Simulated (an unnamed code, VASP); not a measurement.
One calculation of MgSn2N2, two programs

```
Mg Sn N
1.0
     2.09033    1.20685    5.98737
    -2.09033    1.20685    5.98737
     0.00000   -2.41371    5.98737
Mg Sn N
1 2 2
Direct
  0.00000 0.00000 0.00000
  0.23283 0.23283 0.23283
  0.76717 0.76717 0.76717
  0.11349 0.11349 0.11349
  0.88651 0.88651 0.88651
```

Alike in both runs: functional PBE; k mesh 12 × 12 × 12; occupations gaussian, width 0.02 eV; no spin polarisation.

The unnamed code relaxed the structure, and its values are those at the end. VASP's run is a single point on that final structure, the one shown.

|  | VASP | unnamed code |
| --- | --- | --- |
| version | VASP 6.6.1 | unnamed code |
| potentials or method | VASP PAW PBE potentials, release 64 (Mg, Sn_d, N) | scalar-relativistic, plane waves, PAW |
| plane-wave cutoff (eV) | 520 | 420 |
| valence electrons in the cell | 40 | 48 |

|  | VASP | unnamed code | unnamed code less VASP |
| --- | --- | --- | --- |
| gap on the k mesh at the Fermi level (eV) | 0.73 | 0.74 | +0.008 |
| least direct gap on the mesh (eV) | 0.82 | 0.82 | +0.008 |
| pressure (GPa) | -0.1 | 0.0 | +0.06 |
| rms of the force components (eV/Å) | 0.009 | 0.001 | -0.0085 |

With one functional, cell and mesh, what is left measures potentials, basis and numerics. VASP's potentials hold 40 valence electrons a cell and the unnamed code's 48, so a difference there can come from the potentials and not from the codes.

How long it took:

- unnamed code: 69 s of wall time on 1 thread of an Intel Xeon 6975P-C (Granite Rapids), started by `dft run input.yaml --threads 1 --pin off --max-ram 2560MiB --backend cpu --events-out ev --progress --plain --runs-dir out`.

Each run was timed once on a host shared with other jobs, which can slow it. The unnamed code's time covers its whole relaxation, of 5 steps. The unnamed code was a development build.
